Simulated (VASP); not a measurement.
# ZnO (P6_3mc) in VASP: further runs

ZnO is run at these levels: b88 exchange, pbe correlation, PBEsol+D4; tasks: single point.

Everything below comes from runs of VASP 6.6.1. Logs are shortened: lines on timing, memory, paths and dates and some standing lists are left out, and cuts for length are marked.

**What was measured.**

“Electronic structure of alkaline earth and post-transition metal oxides”, 2009, arxiv:0908.1581 quotes, for a bulk crystal of ZnO: band gap 3.37 eV.

The results are compared with them further down.

**1. The cell of the first run**

It takes space group P6_3mc (No. 186, hexagonal). Conventional cell: a = 3.183 Å, b = 3.183 Å, c = 5.099 Å, α = 90.00°, β = 90.00°, γ = 120.00°. Zn (site symmetry 3m) has 4 O at 1.93 to 1.94 Å within 2.6 Å. O (site symmetry 3m) has 4 Zn at 1.93 to 1.94 Å within 2.6 Å.

**2. Single point, b88 exchange, pbe correlation**

Input file INCAR:

```
SYSTEM = ZnO
  PREC = Accurate
  ENCUT = 1340
  EDIFF = 1E-6
  ISMEAR = -1
  SIGMA = 0.05
  LREAL = .False.
  LASPH = .True.
  NELM = 120
  ALGO = Normal
  ISIF = 2
  LWAVE = .False.
  LCHARG = .False.
  GGA = LIBXC
  LIBXC1 = GGA_X_B88
  LIBXC2 = GGA_C_PBE
  NBANDS = 26
  GGA_COMPAT = .False.
```

Input file KPOINTS:

```
regular mesh
0
Gamma
  9 9 5
  0 0 0
```

Input file POSCAR:

```
ZnO
1.0
    3.1829769797      0.0000000000      0.0000000000
   -1.5914884899      2.7565389241      0.0000000000
    0.0000000000      0.0000000000      5.0994402224
Zn O
2 2
Direct
    0.6666666667      0.3333333333      0.0000000000
    0.3333333333      0.6666666667      0.5000000000
    0.3333333333      0.6666666667      0.8790100000
    0.6666666667      0.3333333333      0.3790100000
```

Potentials or basis: VASP PAW PBE potentials, release 64 (Zn, O_h).

Started as:

```bash
$ cat potpaw_PBE.64/Zn/POTCAR potpaw_PBE.64/O_h/POTCAR > POTCAR
$ mpirun -np 1 vasp_std > vasp.out
```

OUTCAR:

```text
SYSTEM = ZnO
   PREC = Accurate
   ENCUT = 1340
   EDIFF = 1E-6
   ISMEAR = -1
   LREAL = .False.
   LASPH = .True.
   NELM = 120
   ISIF = 2
   GGA = LIBXC

 ion  position               nearest neighbor table
   1  0.667  0.333  0.000-   4 1.93   3 1.94   3 1.94   3 1.94
   2  0.333  0.667  0.500-   3 1.93   4 1.94   4 1.94   4 1.94
   3  0.333  0.667  0.879-   2 1.93   1 1.94   1 1.94   1 1.94
   4  0.667  0.333  0.379-   1 1.93   2 1.94   2 1.94   2 1.94

  LATTYP: Found a hexagonal cell.
 ALAT       =     3.1829769797
 C/A-ratio  =     1.6020977390

  Lattice vectors:

 A1 = (   3.1829769797,   0.0000000000,   0.0000000000)
 A2 = (  -1.5914884899,   2.7565389241,   0.0000000000)
 A3 = (   0.0000000000,   0.0000000000,   5.0994402224)

Analysis of symmetry for initial positions (statically):
=====================================================================
 Subroutine PRICEL returns:
 Original cell was already a primitive cell.

 Routine SETGRP: Setting up the symmetry group for a
 hexagonal supercell.

 Subroutine GETGRP returns: Found 12 space group operations
 (whereof  6 operations were pure point group operations)
 out of a pool of 24 trial point group operations.

The static configuration has the point symmetry C_3v.
 The point group associated with its full space group is C_6v.

Analysis of symmetry for dynamics (positions and initial velocities):
=====================================================================
 Subroutine PRICEL returns:
 Original cell was already a primitive cell.

 Routine SETGRP: Setting up the symmetry group for a
 hexagonal supercell.

 Subroutine GETGRP returns: Found 12 space group operations
 (whereof  6 operations were pure point group operations)
 out of a pool of 24 trial point group operations.

The dynamic configuration has the point symmetry C_3v.
 The point group associated with its full space group is C_6v.

 Subroutine INISYM returns: Found 12 space group operations
 (whereof  6 operations are pure point group operations),
 and found     1 'primitive' translations

----------------------------------------------------------------------------------------

                                     Primitive cell

  volume of cell :      44.7425

  direct lattice vectors                    reciprocal lattice vectors
     3.182976980  0.000000000  0.000000000     0.314171295  0.181386882  0.000000000
[... 89 lines left out ...]
   NELM   =    120;   NELMIN=  2; NELMDL= -5     # of ELM steps
   EDIFF  = 0.1E-05   stopping-criterion for ELM
   LREAL  =      F    real-space projection
   EDIFFG = 0.1E-04   stopping-criterion for IOM
   NSW    =      0    number of steps for IOM
   IBRION =     -1    ionic relax: 0-MD 1-quasi-New 2-CG
   NFREE  =      0    steps in history (QN), initial steepest desc. (CG)
   ISIF   =      2    stress and relaxation
   ISYM   =      2    0-nonsym 1-usesym 2-fastsym
   POTIM  = 0.5000    time-step for ionic-motion
   TEBEG  =    0.0;   TEEND  =   0.0 temperature during run
   PSTRESS=    0.0 pullay stress
   NELECT =      36.0000    total number of electrons
   NUPDOWN=      -1.0000    fix difference up-down
   EMIN   =  10.00;   EMAX   =-10.00  energy-range for DOS
   EFERMI =   0.00;   METHOD = LEGACY
   ISMEAR =    -1;   SIGMA  =   0.05  broadening in eV -4-tet -1-fermi 0-gaus
   EFERMI_NEDOS =   21; number of points for ismear=-14 and -15
   IALGO  =     38    algorithm
   IMIX   =      4    mixing-type and parameters
     AMIX     =   0.40;   BMIX     =  1.00
     AMIX_MAG =   1.60;   BMIX_MAG =  1.00
  volume/ion in A,a.u.               =      11.19        75.48
  Fermi-wavevector in a.u.,A,eV,Ry     =   1.522658  2.877406 31.544924  2.318487
  Thomas-Fermi vector in A             =   2.631207
   LORBIT       =      0    0 simple, 1 ext, 2 COOP (PROOUT), +10 PAW based schemes
   GGA     = LIBXC    functional components
   LHFCALC =     F    Hartree Fock is set to
   AEXX    =    0.0000 exact exchange contribution
   IVDW    =     0    specifies the selected vdW correction
   LEPSILON=     F    determine dielectric tensor
   LRPA    =     F    only Hartree local field effects (RPA)
 non-spin polarized calculation
  energy-cutoff  :     1340.00
  volume of cell :       44.74
 maximum number of plane-waves:      5022
 NGX is ok and might be reduce to    40

 number of electron      36.0000000 magnetization

 Free energy of the ion-electron system (eV)
  ---------------------------------------------------
  ext. energy  EPLUGINS =         0.00000000
  ---------------------------------------------------
  free energy    TOTEN  =       -17.17479319 eV

  energy without entropy =      -17.17479186  energy(sigma->0) =      -17.17479253

 E-fermi :   2.5464     XC(G=0): -11.2860

 val. band max:        2.0583966627   @ k =   0.0000   0.0000   0.0000
 cond. band min:       2.9604760125   @ k =   0.0000   0.0000   0.0000
 fundamental gap:      0.9020793498
 Fermi energy:         2.5464197187

 k-point     1 :       0.0000    0.0000    0.0000
  band No.  band energies     occupation
      1     -16.5400      2.00000
      2     -15.7095      2.00000
      3      -4.0599      2.00000
      4      -3.9612      2.00000
      5      -3.9612      2.00000
      6      -3.9138      2.00000
[... 685 lines left out ...]
     25      15.8643      0.00000
     26      17.2505      0.00000

 [... further k-points ...]

------------------------ aborting loop because EDIFF is reached ----------------------------------------

  FORCE on cell =-STRESS in cart. coord.  units (eV):
  Direction    XX          YY          ZZ          XY          YZ          ZX
  --------------------------------------------------------------------------------------
  -------------------------------------------------------------------------------------
  Total        4.3046878      4.3046878      4.8966779     -0.0000000     -0.0000000      0.0000000
  in kB      154.1459473    154.1459473    175.3444336     -0.0000000     -0.0000000      0.0000000
  external PRESSURE =     161.2121094 kB  Pullay stress =       0.0000000 kB

 VOLUME and BASIS-vectors are now :
 -----------------------------------------------------------------------------
  energy-cutoff  :     1340.00
  volume of cell :       44.74
      direct lattice vectors                 reciprocal lattice vectors
     3.182976980  0.000000000  0.000000000     0.314171295  0.181386882  0.000000000
    -1.591488490  2.756538924  0.000000000     0.000000000  0.362773764  0.000000000
     0.000000000  0.000000000  5.099440222     0.000000000  0.000000000  0.196099955

 POSITION                                       TOTAL-FORCE (eV/Angst)
 -----------------------------------------------------------------------------------
      1.59149      0.91885      0.00000         0.000000     -0.000000     -0.095663
     -0.00000      1.83769      2.54972        -0.000000      0.000000     -0.095663
     -0.00000      1.83769      4.48246        -0.000000      0.000000      0.095663
      1.59149      0.91885      1.93274        -0.000000     -0.000000      0.095663
 -----------------------------------------------------------------------------------
    total drift:                                0.000000     -0.000000      0.000094

  FREE ENERGIE OF THE ION-ELECTRON SYSTEM (eV)
  ---------------------------------------------------
  free  energy   TOTEN  =       -17.1747931914 eV

  energy  without entropy=      -17.1747918602  energy(sigma->0) =      -17.17479253
```

stdout:

```text
POSCAR found type information on POSCAR ZnO
 POSCAR found :  2 types and       4 ions
 scaLAPACK will be used
 -----------------------------------------------------------------------------
|                                                                             |
|                                                                             |
|     You enforced a specific xc type in the INCAR file but a different       |
|     I HOPE YOU KNOW WHAT YOU ARE DOING!                                     |
|                                                                             |
 -----------------------------------------------------------------------------

 LDA part: xc-table for (None,None), standard interpolation
 POSCAR, INCAR and KPOINTS ok, starting setup
 FFT: planning ... GRIDC
 FFT: planning ... GRID_SOFT
 FFT: planning ... GRID
 WAVECAR not read
 entering main loop
```

Run time: 4 min. Hardware: 1 thread of AMD EPYC 7R13 (Zen 3), shared host; peak memory 0.35 GiB.

What came out:

```yaml
Free_energy: -17.1748 eV
Pressure: 16.1 GPa
Largest_force: 0.096 eV/Å
Band_gap_on_the_k_mesh: 0.90 eV
```

Forces in eV/Å, atoms in the order of the input:
```
Zn   0.000  0.000 -0.096
Zn   0.000  0.000 -0.096
O    0.000  0.000  0.096
O    0.000  0.000  0.096
```

Caveat: the cell stands under pressure; the PAW data sets were made with another functional, which shifts forces and pressure a little.

**3. Single point, PBEsol+D4**

This run uses another cell than the first one, of 11.62 Å³/atom.

Input file INCAR:

```
PREC = Accurate
ENCUT = 1340
EDIFF = 1E-6
ISMEAR = -1
SIGMA = 0.05
LREAL = F
LASPH = T
NELM = 120
ALGO = Normal
ISIF = 2
LWAVE = F
LCHARG = F
GGA = PS
IVDW = 13
NBANDS = 26
GGA_COMPAT = F
```

Input file KPOINTS:

```
Automatic mesh
0
Gamma
  9 9 5
```

Input file POSCAR:

```
ZnO
1.0
    3.2158134198      0.0000000000      0.0000000000
   -1.6079067099      2.7849761154      0.0000000000
    0.0000000000      0.0000000000      5.1896909548
Zn O
2 2
Direct
    0.6666666667      0.3333333333     -0.0000086202
    0.3333333333      0.6666666667      0.4999913798
    0.3333333333      0.6666666667      0.8790186202
    0.6666666667      0.3333333333      0.3790186202
```

Potentials or basis: VASP PAW PBE potentials, release 64 (Zn, O_h).

Started as:

```bash
$ cat potpaw_PBE.64/Zn/POTCAR potpaw_PBE.64/O_h/POTCAR > POTCAR
$ mpirun -np 1 vasp_std > vasp.out
```

OUTCAR:

```text
PREC = Accurate
   ENCUT = 1340
   EDIFF = 1E-6
   ISMEAR = -1
   LREAL = F
   LASPH = T
   NELM = 120
   ISIF = 2
   GGA = PS
   IVDW = 13

 ion  position               nearest neighbor table
   1  0.667  0.333  1.000-   3 1.96   3 1.96   3 1.96   4 1.97
   2  0.333  0.667  0.500-   4 1.96   4 1.96   4 1.96   3 1.97
   3  0.333  0.667  0.879-   1 1.96   1 1.96   1 1.96   2 1.97
   4  0.667  0.333  0.379-   2 1.96   2 1.96   2 1.96   1 1.97

  LATTYP: Found a hexagonal cell.
 ALAT       =     3.2158134198
[... 898 lines left out ...]

  FORCE on cell =-STRESS in cart. coord.  units (eV):
  Direction    XX          YY          ZZ          XY          YZ          ZX
  --------------------------------------------------------------------------------------
  -------------------------------------------------------------------------------------
  Total       0.24958     0.24958     0.25167     0.00000    -0.00000     0.00000
  in kB       8.60330     8.60330     8.67534     0.00000    -0.00000     0.00000
  external pressure =        8.63 kB  Pullay stress =        0.00 kB

 VOLUME and BASIS-vectors are now :
 -----------------------------------------------------------------------------
  energy-cutoff  :     1340.00
  volume of cell :       46.48
      direct lattice vectors                 reciprocal lattice vectors
     3.215813420  0.000000000  0.000000000     0.310963315  0.179534753  0.000000000
    -1.607906710  2.784976115  0.000000000     0.000000000  0.359069507  0.000000000
     0.000000000  0.000000000  5.189690955     0.000000000  0.000000000  0.192689701

 POSITION                                       TOTAL-FORCE (eV/Angst)
 -----------------------------------------------------------------------------------
      1.60791      0.92833      5.18965         0.000000      0.000000      0.000834
     -0.00000      1.85665      2.59480         0.000000      0.000000      0.000834
     -0.00000      1.85665      4.56183        -0.000000     -0.000000     -0.000834
      1.60791      0.92833      1.96699         0.000000      0.000000     -0.000834
 -----------------------------------------------------------------------------------
    total drift:                                0.000000     -0.000000     -0.000099

  FREE ENERGIE OF THE ION-ELECTRON SYSTEM (eV)
  ---------------------------------------------------
  free  energy   TOTEN  =       -19.9695357604 eV

  energy  without entropy=      -19.9695283087  energy(sigma->0) =      -19.96953203
```

OSZICAR:

```text
N       E                     dE             d eps       ncg     rms          rms(c)
DAV:   1     0.446812595842E+03    0.44681E+03   -0.31656E+04  1880   0.382E+03
DAV:   2     0.548789127222E+02   -0.39193E+03   -0.36753E+03  1960   0.667E+02
DAV:   3    -0.179219226512E+02   -0.72801E+02   -0.69762E+02  2176   0.216E+02
DAV:   4    -0.221506762712E+02   -0.42288E+01   -0.41885E+01  2058   0.568E+01
DAV:   5    -0.221967018020E+02   -0.46026E-01   -0.45989E-01  2132   0.588E+00    0.147E+01
DAV:   6    -0.192910386878E+02    0.29057E+01   -0.53127E+00  3138   0.593E+01    0.938E+00
DAV:   7    -0.194657371965E+02   -0.17470E+00   -0.25430E+00  2154   0.159E+01    0.564E+00
DAV:   8    -0.194569151846E+02    0.88220E-02   -0.49676E-01  2554   0.675E+00    0.173E+00
DAV:   9    -0.194134965859E+02    0.43419E-01   -0.79515E-02  2710   0.542E+00    0.446E-01
DAV:  10    -0.194148345896E+02   -0.13380E-02   -0.39403E-02  1888   0.156E+00    0.972E-02
DAV:  11    -0.194149555164E+02   -0.12093E-03   -0.10572E-03  2398   0.561E-01    0.448E-02
DAV:  12    -0.194149278968E+02    0.27620E-04   -0.30123E-04  2234   0.432E-01    0.118E-02
DAV:  13    -0.194149333422E+02   -0.54454E-05   -0.18100E-05  2628   0.748E-02    0.182E-02
DAV:  14    -0.194149296383E+02    0.37039E-05   -0.80599E-06  2204   0.298E-02    0.396E-03
DAV:  15    -0.194149296455E+02   -0.72196E-08   -0.39060E-07  1136   0.593E-03
   1 F= -.19969536E+02 E0= -.19969532E+02  d E =-.745176E-05
```

stdout:

```text
POSCAR found type information on POSCAR ZnO
 POSCAR found :  2 types and       4 ions
 scaLAPACK will be used
 -----------------------------------------------------------------------------
|                                                                             |
|                                                                             |
|     You enforced a specific xc type in the INCAR file but a different       |
|     I HOPE YOU KNOW WHAT YOU ARE DOING!                                     |
|                                                                             |
 -----------------------------------------------------------------------------

 LDA part: xc-table for (Slater+PW92), standard interpolation
 POSCAR, INCAR and KPOINTS ok, starting setup
 FFT: planning ... GRIDC
 FFT: planning ... GRID_SOFT
 FFT: planning ... GRID
 WAVECAR not read
 entering main loop
```

Wall time 4.7 min (1 thread of Intel Xeon Platinum 8259CL at 2.50GHz (Skylake/Cascade Lake), shared host); peak memory 0.4 GiB.

What came out:

```
Free energy                : -19.9695 eV
Pressure                   : 0.9 GPa
Band gap on the k mesh     : 0.71 eV
Dispersion energy per atom : -0.139 eV
```

Levels at points of the mesh, in eV from the valence-band top:
```
           k point  band 14  band 15  band 16  band 17  band 18  band 19  band 20  band 21  band 22  band 23
(0.00, 0.00, 0.00)    -0.83    -0.83    -0.10     0.00     0.00     0.71     5.21     8.15    12.90    12.90
```

Caveat: semilocal functionals underestimate gaps, and a narrow one can read as zero; the PAW data sets were made with another functional, which shifts forces and pressure a little.

**4. How close it comes**

Step 3. Against the measured gap of ZnO, 3.37 eV (quoted in “Electronic structure of alkaline earth and post-transition metal oxides”, 2009, arxiv:0908.1581), the calculated 0.71 eV is off by -2.66 eV. So large a miss can be the level of theory's own, or it may mean another phase, state or a wrong row. The value is that of PBEsol+D4, without temperature or zero-point motion. Semilocal functionals fall short of measured gaps as a rule.
